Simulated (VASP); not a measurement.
# CoO (R3m) in VASP: notebook

CoO is run at these levels: PBEsol; tasks: single point.

Everything below comes from runs of VASP 6.6.1. Logs are shortened: lines on timing, memory, paths and dates and some standing lists are left out, and cuts for length are marked.

## (1) The cell of the first run

The structure is trigonal, space group R3m (No. 160). Conventional cell: a = 3.267 Å, b = 3.267 Å, c = 7.850 Å, α = 90.00°, β = 90.00°, γ = 120.00°. Within 2.6 Å of Co (site symmetry 3m) lie 4 O at 1.95 to 2.00 Å. Within 2.6 Å of O (site symmetry 3m) lie 4 Co at 1.95 to 2.00 Å.

## (2) Single point, PBEsol, collinear spin, ferromagnetic start

Input file INCAR:

```
SYSTEM = CoO
PREC = Accurate
ENCUT = 520
EDIFF = 1E-7
ISMEAR = -1
SIGMA = 0.05
LREAL = .FALSE.
LASPH = .TRUE.
NELM = 150
ALGO = Normal
ISIF = 2
LWAVE = .FALSE.
LCHARG = .FALSE.
ISPIN = 2
MAGMOM = 2 0
LORBIT = 11
LMAXMIX = 4
GGA = PS
NBANDS = 18
```

Input file KPOINTS:

```
Automatic mesh
0
G
  10 10 10
  0 0 0
```

Input file POSCAR:

```
CoO
1.0
    1.6336438949      0.9431847425      2.6168066281
   -1.6336438949      0.9431847425      2.6168066281
    0.0000000000     -1.8863694850      2.6168066281
Co O
1 1
Direct
    0.9989783200      0.9989783200      0.9989783200
    0.7510210300      0.7510210300      0.7510210300
```

Potentials or basis: VASP PAW PBE potentials, release 64 (Co, O).

Run with:

```console
$ cat potpaw_PBE.64/Co/POTCAR potpaw_PBE.64/O/POTCAR > POTCAR
$ mpirun -np 1 vasp_std > vasp.out
```

OUTCAR:

```text
SYSTEM = CoO
   PREC = Accurate
   ENCUT = 520
   EDIFF = 1E-7
   ISMEAR = -1
   LREAL = .FALSE.
   LASPH = .TRUE.
   NELM = 150
   ISIF = 2
   ISPIN = 2
   LORBIT = 11
   GGA = PS

 ion  position               nearest neighbor table
   1  0.999  0.999  0.999-   2 1.95   2 2.00   2 2.00   2 2.00
   2  0.751  0.751  0.751-   1 1.95   1 2.00   1 2.00   1 2.00

  LATTYP: Found a trigonal (rhomboedric) cell.
 ALAT       =     3.2258435738
 COS(alpha) =     0.4870699110

  Lattice vectors:

 A1 = (   1.6336438949,   0.9431847425,   2.6168066281)
 A2 = (  -1.6336438949,   0.9431847425,   2.6168066281)
 A3 = (   0.0000000000,  -1.8863694850,   2.6168066281)

Analysis of symmetry for initial positions (statically):
=====================================================================
 Subroutine PRICEL returns:
 Original cell was already a primitive cell.

 Routine SETGRP: Setting up the symmetry group for a
 trigonal (rhombohedral) supercell.

 Subroutine GETGRP returns: Found  6 space group operations
 (whereof  6 operations were pure point group operations)
 out of a pool of 12 trial point group operations.

The static configuration has the point symmetry C_3v.

Analysis of symmetry for dynamics (positions and initial velocities):
=====================================================================
 Subroutine PRICEL returns:
 Original cell was already a primitive cell.

 Routine SETGRP: Setting up the symmetry group for a
 trigonal (rhombohedral) supercell.

 Subroutine GETGRP returns: Found  6 space group operations
 (whereof  6 operations were pure point group operations)
 out of a pool of 12 trial point group operations.

The dynamic configuration has the point symmetry C_3v.

Analysis of structural, dynamic, and magnetic symmetry:
=====================================================================
 Subroutine PRICEL returns:
 Original cell was already a primitive cell.

 Routine SETGRP: Setting up the symmetry group for a
 trigonal (rhombohedral) supercell.

 Subroutine GETGRP returns: Found  6 space group operations
 (whereof  6 operations were pure point group operations)
 out of a pool of 12 trial point group operations.

The overall configuration has the point symmetry C_3v.

 Subroutine INISYM returns: Found  6 space group operations
 (whereof  6 operations are pure point group operations),
 and found     1 'primitive' translations

----------------------------------------------------------------------------------------

                                     Primitive cell

  volume of cell :      24.1923

  direct lattice vectors                    reciprocal lattice vectors
     1.633643895  0.943184742  2.616806628     0.306064254  0.176706279  0.127381722
    -1.633643895  0.943184742  2.616806628    -0.306064254  0.176706279  0.127381722
     0.000000000 -1.886369485  2.616806628     0.000000000 -0.353412559  0.127381722

  length of vectors
     3.225843574  3.225843574  3.225843574     0.375668124  0.375668124  0.375668124

  position of ions in fractional coordinates (direct lattice)
     0.998978320  0.998978320  0.998978320
     0.751021030  0.751021030  0.751021030

  ion indices of the primitive-cell ions
   primitive index   ion index
                 1           1
                 2           2

----------------------------------------------------------------------------------------

 KPOINTS: Automatic mesh

Automatic generation of k-mesh.
 Grid dimensions read from file:
 generate k-points for:   10   10   10

 Generating k-lattice:

  Cartesian coordinates                     Fractional coordinates (reciprocal lattice)
     0.030606425  0.017670628  0.012738172     0.100000000  0.000000000  0.000000000
    -0.030606425  0.017670628  0.012738172     0.000000000  0.100000000  0.000000000
     0.000000000 -0.035341256  0.012738172     0.000000000  0.000000000  0.100000000

  Length of vectors
     0.037566812  0.037566812  0.037566812

  Shift w.r.t. Gamma in fractional coordinates (k-lattice)
     0.000000000  0.000000000  0.000000000

 Subroutine IBZKPT returns following result:
 ===========================================

 Found    116 irreducible k-points:

 Following reciprocal coordinates:
            Coordinates               Weight
  0.000000  0.000000  0.000000      1.000000
  0.100000  0.000000 -0.000000      6.000000
  0.200000  0.000000 -0.000000      6.000000
  0.300000  0.000000 -0.000000      6.000000
  0.400000  0.000000 -0.000000      6.000000
  0.500000  0.000000 -0.000000      3.000000
[... 16 lines left out ...]
  0.300000  0.300000 -0.000000      6.000000
  0.400000  0.300000 -0.000000     12.000000
 [... further k-points ...]
   k-points           NKPTS =    116   k-points in BZ     NKDIM =    116   number of bands    NBANDS=     18
   number of dos      NEDOS =    301   number of ions     NIONS =      2
   total plane-waves  NPLWV =  13824
   dimension x,y,z NGX =    24 NGY =   24 NGZ =   24
   dimension x,y,z NGXF=    48 NGYF=   48 NGZF=   48
   ions per type =               1   1
   NGX,Y,Z   is equivalent  to a cutoff of  12.37, 12.37, 12.37 a.u.
   NGXF,Y,Z  is equivalent  to a cutoff of  24.74, 24.74, 24.74 a.u.
 SYSTEM =  CoO
   PREC   = accura    normal or accurate (medium, high low for compatibility)
   ISTART =      0    job   : 0-new  1-cont  2-samecut
   ICHARG =      2    charge: 1-file 2-atom 10-const
   ISPIN  =      2    spin polarized calculation?
   LNONCOLLINEAR =      F non collinear calculations
   LSORBIT =      F    spin-orbit coupling
   LASPH  =      T    aspherical Exc in radial PAW
   ENCUT  =  520.0 eV  38.22 Ry    6.18 a.u.   6.00  6.00  6.00*2*pi/ulx,y,z
   NELM   =    150;   NELMIN=  2; NELMDL= -5     # of ELM steps
   EDIFF  = 0.1E-06   stopping-criterion for ELM
   LREAL  =      F    real-space projection
   EDIFFG = 0.1E-05   stopping-criterion for IOM
   NSW    =      0    number of steps for IOM
   IBRION =     -1    ionic relax: 0-MD 1-quasi-New 2-CG
   NFREE  =      0    steps in history (QN), initial steepest desc. (CG)
   ISIF   =      2    stress and relaxation
   ISYM   =      2    0-nonsym 1-usesym 2-fastsym
   POTIM  = 0.5000    time-step for ionic-motion
   TEBEG  =    0.0;   TEEND  =   0.0 temperature during run
   PSTRESS=    0.0 pullay stress
   NELECT =      15.0000    total number of electrons
   NUPDOWN=      -1.0000    fix difference up-down
   EMIN   =  10.00;   EMAX   =-10.00  energy-range for DOS
   EFERMI =   0.00;   METHOD = LEGACY
   ISMEAR =    -1;   SIGMA  =   0.05  broadening in eV -4-tet -1-fermi 0-gaus
   EFERMI_NEDOS =   21; number of points for ismear=-14 and -15
   IALGO  =     38    algorithm
   IMIX   =      4    mixing-type and parameters
     AMIX     =   0.40;   BMIX     =  1.00
     AMIX_MAG =   1.60;   BMIX_MAG =  1.00
  volume/ion in A,a.u.               =      12.10        81.63
  Fermi-wavevector in a.u.,A,eV,Ry     =   1.395981  2.638022 26.514537  1.948764
  Thomas-Fermi vector in A             =   2.519380
   LORBIT       =     11    0 simple, 1 ext, 2 COOP (PROOUT), +10 PAW based schemes
   GGA     = PS    functional components
   LHFCALC =     F    Hartree Fock is set to
   AEXX    =    0.0000 exact exchange contribution
   IVDW    =     0    specifies the selected vdW correction
   LEPSILON=     F    determine dielectric tensor
   LRPA    =     F    only Hartree local field effects (RPA)
 spin polarized calculation
  energy-cutoff  :      520.00
  volume of cell :       24.19
 maximum number of plane-waves:       664
   NGX = 11   NGY = 11   NGZ = 11

 number of electron      14.9999997 magnetization       2.9225680

 Free energy of the ion-electron system (eV)
  ---------------------------------------------------
  ext. energy  EPLUGINS =         0.00000000
  ---------------------------------------------------
  free energy    TOTEN  =       -14.13184811 eV

  energy without entropy =      -14.11461427  energy(sigma->0) =      -14.12323119

 E-fermi :   5.2073     XC(G=0): -11.1759

 val. band max:        5.2051195332   @ k =  -0.4000  -0.4000   0.2000
 cond. band min:       5.2145088994   @ k =  -0.3000   0.5000   0.2000
 fundamental gap:      0.0093893662
 Fermi energy:         5.2073477252

 spin component 1

 k-point     1 :       0.0000    0.0000    0.0000
  band No.  band energies     occupation
      1     -14.3434      1.00000
      2      -0.7049      1.00000
      3      -0.6475      1.00000
      4      -0.6475      1.00000
      5       2.8764      1.00000
      6       2.8764      1.00000
[... 10 lines left out ...]
     17      25.1047      0.00000
     18      27.2136      0.00000

 k-point     2 :       0.1000    0.0000   -0.0000
  band No.  band energies     occupation
      1     -14.2917      1.00000
      2      -0.7936      1.00000
      3      -0.6582      1.00000
      4      -0.6140      1.00000
      5       2.8570      1.00000
      6       2.8592      1.00000
[... 10 lines left out ...]
     17      26.7890      0.00000
     18      28.2251      0.00000

 k-point     3 :       0.2000    0.0000   -0.0000
  band No.  band energies     occupation
      1     -14.1542      1.00000
      2      -1.0740      1.00000
      3      -0.5668      1.00000
      4      -0.5290      1.00000
      5       2.8250      1.00000
      6       2.8316      1.00000
[... 10 lines left out ...]
     17      29.1473      0.00000
     18      29.9087      0.00000

 k-point     4 :       0.3000    0.0000   -0.0000
  band No.  band energies     occupation
      1     -13.9805      1.00000
      2      -1.3075      1.00000
      3      -0.4567      1.00000
      4      -0.4312      1.00000
      5       2.8319      1.00000
      6       2.8406      1.00000
[... 375 lines left out ...]
      4      -0.3814      1.00000
      5       2.6752      1.00000
      6       2.9330      1.00000
[... 10 lines left out ...]
     17      28.3830      0.00000
     18      31.1349      0.00000

 k-point    23 :       0.3000    0.3000   -0.0000
  band No.  band energies     occupation
      1     -13.8597      1.00000
      2      -1.4850      1.00000
      3      -0.2276      1.00000
      4      -0.1742      1.00000
      5       2.3063      1.00000
      6       3.0580      1.00000
[... 10 lines left out ...]
     17      30.9446      0.00000
     18      31.1213      0.00000

 k-point    24 :       0.4000    0.3000   -0.0000
  band No.  band energies     occupation
      1     -13.7490      1.00000
      2      -1.4969      1.00000
      3      -0.1064      1.00000
      4      -0.0844      1.00000
      5       2.2585      1.00000
      6       3.0730      1.00000
[... 10 lines left out ...]
     17      30.9270      0.00000
     18      32.7795      0.00000

 [... further k-points ...]

 spin component 2

 k-point     1 :       0.0000    0.0000    0.0000
  band No.  band energies     occupation
      1     -13.7496      1.00000
      2       0.5603      1.00000
      3       0.6334      1.00000
      4       0.6334      1.00000
      5       4.8242      0.99953
      6       4.8242      0.99953
[... 10 lines left out ...]
     17      25.5525      0.00000
     18      27.6892      0.00000

 k-point     2 :       0.1000    0.0000   -0.0000
  band No.  band energies     occupation
      1     -13.6950      1.00000
      2       0.3874      1.00000
      3       0.5981      1.00000
      4       0.6559      1.00000
      5       4.8112      0.99964
      6       4.8120      0.99963
[... 10 lines left out ...]
     17      27.1897      0.00000
     18      28.7267      0.00000

 k-point     3 :       0.2000    0.0000   -0.0000
  band No.  band energies     occupation
      1     -13.5495      1.00000
      2      -0.0932      1.00000
      3       0.6592      1.00000
      4       0.7102      1.00000
      5       4.8028      0.99969
      6       4.8044      0.99968
[... 10 lines left out ...]
     17      29.6091      0.00000
     18      30.4335      0.00000

 k-point     4 :       0.3000    0.0000   -0.0000
  band No.  band energies     occupation
      1     -13.3649      1.00000
      2      -0.5331      1.00000
      3       0.7281      1.00000
      4       0.7668      1.00000
      5       4.8514      0.99919
      6       4.8532      0.99916
[... 375 lines left out ...]
      4       0.7940      1.00000
      5       4.7128      0.99995
      6       4.9836      0.98874
[... 10 lines left out ...]
     17      28.7928      0.00000
     18      31.5689      0.00000

 k-point    23 :       0.3000    0.3000   -0.0000
  band No.  band energies     occupation
      1     -13.2369      1.00000
      2      -0.6648      1.00000
      3       0.8427      1.00000
      4       0.8832      1.00000
      5       4.3851      1.00000
      6       5.0474      0.96078
[... 10 lines left out ...]
     17      31.4616      0.00000
     18      31.6240      0.00000

 k-point    24 :       0.4000    0.3000   -0.0000
  band No.  band energies     occupation
      1     -13.1185      1.00000
      2      -0.7525      1.00000
      3       0.8707      1.00000
      4       0.9099      1.00000
      5       4.4052      1.00000
      6       5.0935      0.90700
[... 10 lines left out ...]
     17      31.3852      0.00000
     18      33.2928      0.00000

 [... further k-points ...]
[... 5 lines left out ...]
  --------------------------------------------------------------------------------------
  -------------------------------------------------------------------------------------
  Total       -2.2953445     -2.2953445     -1.6954033      0.0000000     -0.0000000      0.0000000
  in kB     -152.0132400   -152.0132400   -112.2810763      0.0000000     -0.0000000      0.0000000
  external PRESSURE =    -138.7691854 kB  Pullay stress =       0.0000000 kB

 VOLUME and BASIS-vectors are now :
 -----------------------------------------------------------------------------
  energy-cutoff  :      520.00
  volume of cell :       24.19
      direct lattice vectors                 reciprocal lattice vectors
     1.633643895  0.943184742  2.616806628     0.306064254  0.176706279  0.127381722
    -1.633643895  0.943184742  2.616806628    -0.306064254  0.176706279  0.127381722
     0.000000000 -1.886369485  2.616806628     0.000000000 -0.353412559  0.127381722

 POSITION                                       TOTAL-FORCE (eV/Angst)
 -----------------------------------------------------------------------------------
      0.00000      0.00000      7.84240         0.000000     -0.000000      0.167247
      0.00000      0.00000      5.89583         0.000000      0.000000     -0.167247
 -----------------------------------------------------------------------------------
    total drift:                               -0.000000      0.000000     -0.000094

  FREE ENERGIE OF THE ION-ELECTRON SYSTEM (eV)
  ---------------------------------------------------
  free  energy   TOTEN  =       -14.1318481081 eV

  energy  without entropy=      -14.1146142658  energy(sigma->0) =      -14.12323119

 total charge

# of ion       s       p       d       tot
------------------------------------------
    1        0.330   0.409   7.156   7.896
    2        1.546   3.394   0.000   4.940
--------------------------------------------------
tot          1.876   3.804   7.156  12.836

 magnetization (x)

# of ion       s       p       d       tot
------------------------------------------
    1        0.019   0.046   2.435   2.500
    2        0.021   0.312   0.000   0.333
--------------------------------------------------
tot          0.040   0.359   2.435   2.833
```

It took 58 s on 1 thread of AMD EPYC 9R45 (Zen 5), shared host; peak memory 0.17 GiB.

Results:

```
Free energy                                           : -14.1318 eV
Pressure                                              : -13.9 GPa
Largest force                                         : 0.167 eV/Å
Net moment                                            : 2.92 μB per cell
Site moments                                          : Co +2.50; O +0.33 μB
Valence electrons inside the program's atomic spheres : Co 7.90; O 4.94
```

Forces in eV/Å, atoms in the order of the input:
```
Co   0.000  0.000  0.167
O    0.000  0.000 -0.167
```

Caveat: the PAW data sets were made with another functional, which shifts forces and pressure a little; a cell with one magnetic atom can't hold antiferromagnetic order, which such compounds often take; semilocal functionals often make such compounds metallic where correlation or magnetic order opens a gap, which also shifts bond lengths.

## (3) Single point, PBEsol

This run uses another cell than the first one, of 11.41 Å³/atom, 0.943 times its volume.

Input file INCAR:

```
SYSTEM = CoO
PREC = Accurate
ENCUT = 520
EDIFF = 1E-7
ISMEAR = -1
SIGMA = 0.05
LREAL = .FALSE.
LASPH = .TRUE.
NELM = 80
ALGO = Normal
ISIF = 2
LWAVE = .FALSE.
LCHARG = .FALSE.
GGA = PS
NBANDS = 14
```

Input file KPOINTS:

```
regular mesh
0
G
  10 10 10
  0 0 0
```

Input file POSCAR:

```
CoO
1.0
    1.6022198417      0.9250420569      2.5664708903
   -1.6022198417      0.9250420569      2.5664708903
    0.0000000000     -1.8500841138      2.5664708903
Co O
1 1
Direct
    0.9989783200      0.9989783200      0.9989783200
    0.7510210300      0.7510210300      0.7510210300
```

Potentials or basis: VASP PAW PBE potentials, release 64 (Co, O).

Run with:

```console
$ cat potpaw_PBE.64/Co/POTCAR potpaw_PBE.64/O/POTCAR > POTCAR
$ mpirun -np 1 vasp_std > vasp.out
```

Wall time 17 s (1 thread of Intel Xeon Platinum 8488C (Sapphire Rapids), shared host); peak memory 0.16 GiB.

It converged, with:

```yaml
Free_energy: -13.9215 eV
Pressure: -21.6 GPa
Largest_force: 0.179 eV/Å
```

Forces in eV/Å, atoms in the order of the input:
```
Co   0.000  0.000  0.179
O    0.000  0.000 -0.179
```

Stress tensor (GPa, compression positive):
```
-22.40   0.00   0.00
  0.00 -22.40   0.00
  0.00   0.00 -20.08
```

Levels at points of the mesh, in eV from the Fermi level:
```csv
k point,band 5,band 6,band 7,band 8,band 9,band 10
"(0.00, 0.00, 0.00)",-1.25,-1.25,0.11,1.19,1.19,1.29
"(0.50, 0.00, 0.00)",-1.12,-1.11,-1.09,0.40,0.44,5.67
"(0.50, 0.50, 0.00)",-1.98,-0.90,-0.75,-0.51,-0.43,5.48
"(0.50, 0.50, 0.50)",-1.25,-1.11,-1.11,0.30,0.30,5.63
```

Caveat: the PAW data sets were made with another functional, which shifts forces and pressure a little; an odd number of electrons without spin polarisation forces a metal; a magnetic or distorted state may lie lower; the run has no spin polarisation; semilocal functionals often make such compounds metallic where correlation or magnetic order opens a gap, which also shifts bond lengths. Spin polarisation is off, so any magnetic state and its effect on volume and gap are missing.
